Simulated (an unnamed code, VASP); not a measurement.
One calculation of LaB, two programs

```xyz
4
Lattice="0.0000 3.3722 3.3722 3.3722 0.0000 3.3722 3.3722 3.3722 0.0000" Properties=species:S:1:pos:R:3 pbc="T T T"
La    3.3722    3.3722    3.3722
La    5.0584    5.0584    5.0584
B     0.0000    0.0000    0.0000
B     1.6861    1.6861    1.6861
```

Change from the starting cell: species swapped into the NaTl type (Fd-3m, No. 227).

Alike in both runs: task relaxation of cell and atoms; functional PBE; k mesh 12 × 12 × 12; occupations gaussian, width 0.1 eV; no spin polarisation.

```csv
,VASP,unnamed code
version,VASP 6.6.1,unnamed code
potentials or method,"VASP PAW PBE potentials, release 64 (La, B)","scalar-relativistic, plane waves, PAW"
plane-wave cutoff (eV),600,420
valence electrons in the cell,28,28
```

|  | VASP | unnamed code | unnamed code less VASP |
| --- | --- | --- | --- |
| gap on the k mesh at the Fermi level, each at its own relaxed structure (eV) | none | none | - |
| relaxed volume (Å³/atom) | 19.29 | 19.29 | -0.001 |
| relaxed length of the cell vector where the two differ most in proportion (Å) | 4.779 | 4.779 | -0.0001 |

A gap of «none» marks a metal or a gap that the smearing closes.

Spin-orbit coupling is off throughout.

How long it took:

- unnamed code: 55 s of wall time on 1 thread of an Arm Neoverse N1, started by `dft run input.yaml --threads 1 --pin off --max-ram 2560MiB --backend cpu --events-out ev --progress --plain --runs-dir out`.

Each time is that of a single run on a host shared with other jobs, which can slow it. The unnamed code's time covers its whole relaxation, of 4 steps. The unnamed code was a development build.
